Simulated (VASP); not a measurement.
# Sr2Ge2As (P-3m1) in VASP: a series of runs, part 2 of 2

VASP 6.6.1. The steps go on from the part before.

### 5 Single point, PBE (28.18 Å³/atom)

This run uses another cell than the first one, of 28.18 Å³/atom.

File INCAR:

```
ALGO = Normal
EDIFF = 1E-6
ENCUT = 520
GGA = PE
ISIF = 2
ISMEAR = 0
LASPH = True
LCHARG = False
LREAL = False
LWAVE = False
NBANDS = 34
NELM = 100
PREC = Accurate
SIGMA = 0.1
```

File KPOINTS:

```
k-points
0
Gamma
  12 12 4
```

File POSCAR:

```
Sr2Ge2As
1.0
    4.1739829748      0.0000000000      0.0000000000
   -2.0869914874      3.6147752912      0.0000000000
    0.0000000000      0.0000000000      9.3375515311
Sr Ge As
2 2 1
Direct
    0.3333333333      0.6666666667      0.1941253015
    0.6666666667      0.3333333333      0.8058746985
    0.3333333333      0.6666666667      0.5539980813
    0.6666666667      0.3333333333      0.4460019187
    0.0000000000      0.0000000000      0.0000000000
```

On the command line:

```bash
> cat potpaw_PBE.64/Sr_sv/POTCAR potpaw_PBE.64/Ge_d/POTCAR potpaw_PBE.64/As/POTCAR > POTCAR
> mpirun -np 1 vasp_std > vasp.out
```

Wall time 2.9 min (1 thread of Intel Xeon 6975P-C (Granite Rapids), shared host); peak memory 0.47 GiB.

It converged, with:

- Free energy: -20.1338 eV
- Pressure: 2.3 GPa
- Largest force: 0.014 eV/Å
- Band gap on the k mesh: zero (an odd number of electrons rules out a gap without spin polarisation)

Forces on the atoms (eV/Å):
```
Sr   0.000  0.000  0.014
Sr   0.000  0.000 -0.014
Ge   0.000  0.000  0.003
Ge   0.000  0.000 -0.003
As   0.000  0.000  0.000
```

Levels at points of the mesh, in eV from the Fermi level:
| k point | band 25 | band 26 | band 27 | band 28 | band 29 | band 30 |
| --- | --- | --- | --- | --- | --- | --- |
| (0.00, 0.00, 0.00) | -0.13 | 0.12 | 0.12 | 0.40 | 3.11 | 3.11 |
| (0.50, 0.00, 0.00) | -1.04 | -0.84 | -0.14 | 0.85 | 2.14 | 3.02 |
| (0.00, 0.00, 0.50) | 0.30 | 0.36 | 0.36 | 1.50 | 2.27 | 2.68 |
| (0.50, 0.00, 0.50) | -0.88 | -0.84 | -0.21 | 1.08 | 1.20 | 4.03 |

Caveat: an odd number of electrons without spin polarisation forces a metal; a magnetic or distorted state may lie lower.

### 6 Single point, PBE (29.08 Å³/atom)

This run uses another cell than the first one, of 29.08 Å³/atom.

File INCAR:

```
  PREC = Accurate
  ENCUT = 520
  EDIFF = 1E-6
  ISMEAR = 0
  SIGMA = 0.1
  LREAL = F
  LASPH = T
  NELM = 60
  ALGO = Normal
  ISIF = 2
  LWAVE = F
  LCHARG = F
  GGA = PE
  NBANDS = 34
```

File KPOINTS:

```
regular mesh
0
Gamma
  12 12 4
```

File POSCAR:

```
Sr2Ge2As
1.0
    4.2276626513      0.0000000000      0.0000000000
   -2.1138313257      3.6612632547      0.0000000000
    0.0000000000      0.0000000000      9.3924218099
Sr Ge As
2 2 1
Direct
    0.3333333333      0.6666666667      0.1910896310
    0.6666666667      0.3333333333      0.8089103690
    0.3333333333      0.6666666667      0.5527294779
    0.6666666667      0.3333333333      0.4472705221
    0.0000000000      0.0000000000      0.0000000000
```

Potentials or basis: VASP PAW PBE potentials, release 64 (Sr_sv, Ge_d, As).

On the command line:

```bash
> cat potpaw_PBE.64/Sr_sv/POTCAR potpaw_PBE.64/Ge_d/POTCAR potpaw_PBE.64/As/POTCAR > POTCAR
> mpirun -np 1 vasp_std > vasp.out
```

OUTCAR:

```text
PREC = Accurate
   ENCUT = 520
   EDIFF = 1E-6
   ISMEAR = 0
   LREAL = F
   LASPH = T
   NELM = 60
   ISIF = 2
   GGA = PE

 ion  position               nearest neighbor table
   1  0.333  0.667  0.191-   5 3.03   5 3.03   5 3.03   3 3.40   4 3.43   4 3.43   4 3.43   2 4.34
                             2 4.34   2 4.34
   2  0.667  0.333  0.809-   5 3.03   5 3.03   5 3.03   4 3.40   3 3.43   3 3.43   3 3.43   1 4.34
                             1 4.34   1 4.34
   3  0.333  0.667  0.553-   4 2.63   4 2.63   4 2.63   1 3.40   2 3.43   2 3.43   2 3.43
   4  0.667  0.333  0.447-   3 2.63   3 2.63   3 2.63   2 3.40   1 3.43   1 3.43   1 3.43
   5  0.000  0.000  0.000-   1 3.03   2 3.03   2 3.03   1 3.03   2 3.03   1 3.03

  LATTYP: Found a hexagonal cell.
 ALAT       =     4.2276626513
 C/A-ratio  =     2.2216582979

  Lattice vectors:

 A1 = (   4.2276626513,   0.0000000000,   0.0000000000)
 A2 = (  -2.1138313257,   3.6612632547,   0.0000000000)
 A3 = (   0.0000000000,   0.0000000000,   9.3924218099)

Analysis of symmetry for initial positions (statically):
=====================================================================
 Subroutine PRICEL returns:
 Original cell was already a primitive cell.

[... 172 lines left out ...]

  energy without entropy =      -20.16477068  energy(sigma->0) =      -20.17284027

 E-fermi :   2.7805     XC(G=0):  -9.0677

 val. band max:        2.7763863799   @ k =  -0.0833   0.3333   0.2500
 cond. band min:       2.7922795163   @ k =   0.2500   0.0000   0.2500
 fundamental gap:      0.0158931365
 Fermi energy:         2.7805483518

 k-point     1 :       0.0000    0.0000    0.0000
  band No.  band energies     occupation
      1     -31.8444      2.00000
      2     -31.8371      2.00000
      3     -21.3436      2.00000
      4     -21.3436      2.00000
      5     -21.2971      2.00000
      6     -21.2971      2.00000
[... 877 lines left out ...]
     33       7.3838      0.00000
     34       7.4238      0.00000

 [... further k-points ...]
[... 5 lines left out ...]
  --------------------------------------------------------------------------------------
  -------------------------------------------------------------------------------------
  Total        1.0138648      1.0138648      1.0082093     -0.0000000      0.0000000      0.0000000
  in kB       11.1733074     11.1733074     11.1109808     -0.0000000      0.0000000      0.0000000
  external PRESSURE =      11.1525319 kB  Pullay stress =       0.0000000 kB

 VOLUME and BASIS-vectors are now :
 -----------------------------------------------------------------------------
  energy-cutoff  :      520.00
  volume of cell :      145.38
      direct lattice vectors                 reciprocal lattice vectors
     4.227662651  0.000000000  0.000000000     0.236537322  0.136564886  0.000000000
    -2.113831326  3.661263255  0.000000000     0.000000000  0.273129773  0.000000000
     0.000000000  0.000000000  9.392421810     0.000000000  0.000000000  0.106468813

 POSITION                                       TOTAL-FORCE (eV/Angst)
 -----------------------------------------------------------------------------------
     -0.00000      2.44084      1.79479        -0.000000      0.000000      0.022083
      2.11383      1.22042      7.59763        -0.000000     -0.000000     -0.022083
     -0.00000      2.44084      5.19147        -0.000000      0.000000      0.011382
      2.11383      1.22042      4.20095         0.000000      0.000000     -0.011382
      0.00000      0.00000      0.00000         0.000000      0.000000     -0.000000
 -----------------------------------------------------------------------------------
    total drift:                               -0.000000      0.000000      0.000000

  FREE ENERGIE OF THE ION-ELECTRON SYSTEM (eV)
  ---------------------------------------------------
  free  energy   TOTEN  =       -20.1809098604 eV

  energy  without entropy=      -20.1647706785  energy(sigma->0) =      -20.17284027
```

stdout:

```text
POSCAR found type information on POSCAR SrGeAs
 POSCAR found :  3 types and       5 ions
 scaLAPACK will be used
 LDA part: xc-table for (Slater+PW92), standard interpolation
 POSCAR, INCAR and KPOINTS ok, starting setup
 FFT: planning ... GRIDC
 FFT: planning ... GRID_SOFT
 FFT: planning ... GRID
 WAVECAR not read
 entering main loop
```

Wall time 3.4 min (1 thread of Intel Xeon 6975P-C (Granite Rapids), shared host); peak memory 0.48 GiB.

Results:

```
Free energy            : -20.1809 eV
Pressure               : 1.1 GPa
Largest force          : 0.022 eV/Å
Band gap on the k mesh : zero (an odd number of electrons rules out a gap without spin polarisation)
```

Forces on the atoms (eV/Å):
```
Sr   0.000  0.000  0.022
Sr   0.000  0.000 -0.022
Ge   0.000  0.000  0.011
Ge   0.000  0.000 -0.011
As   0.000  0.000  0.000
```

Levels at points of the mesh, in eV from the Fermi level:
```csv
k point,band 25,band 26,band 27,band 28,band 29,band 30
"(0.00, 0.00, 0.00)",-0.05,0.09,0.09,0.19,3.06,3.06
"(0.50, 0.00, 0.00)",-0.97,-0.80,-0.15,0.82,2.10,3.11
"(0.00, 0.00, 0.50)",0.04,0.29,0.29,1.53,2.32,2.67
"(0.50, 0.00, 0.50)",-0.83,-0.81,-0.21,1.03,1.27,3.99
```

Caveat: an odd number of electrons without spin polarisation forces a metal; a magnetic or distorted state may lie lower.

### 7 Overview

```csv
cell,k mesh,gap on the mesh (eV),pressure (GPa),largest force (eV/Å)
"a = 4.281, b = 4.281, c = 9.441 Å, angles 90.0, 90.0, 120.0°, 5 atoms, atomic positions A",6 × 6 × 2,none,0.2,0.06
"a = 4.060, b = 4.060, c = 9.241 Å, angles 90.0, 90.0, 120.0°, 5 atoms, atomic positions B",12 × 12 × 4,none,5.6,0.01
"a = 4.118, b = 4.118, c = 9.288 Å, angles 90.0, 90.0, 120.0°, 5 atoms, atomic positions C",12 × 12 × 4,none,3.9,0.01
"a = 4.174, b = 4.174, c = 9.338 Å, angles 90.0, 90.0, 120.0°, 5 atoms, atomic positions D",12 × 12 × 4,none,2.3,0.01
"a = 4.228, b = 4.228, c = 9.392 Å, angles 90.0, 90.0, 120.0°, 5 atoms, atomic positions E",12 × 12 × 4,none,1.1,0.02
```

Alike in all rows: task single point; level PBE; potentials or basis VASP PAW PBE potentials, release 64 (Sr_sv, Ge_d, As); no spin polarisation; cutoff (eV) 520; smearing gaussian 0.1 eV.

Caveats: an odd number of electrons without spin polarisation forces a metal; a magnetic or distorted state may lie lower; the cell stands under pressure (at least some runs).

Total energies depend on the potentials used, so only differences within one code and one set of settings carry meaning.

The gap in the log of VASP goes by the Fermi energy; the results here count the filled bands.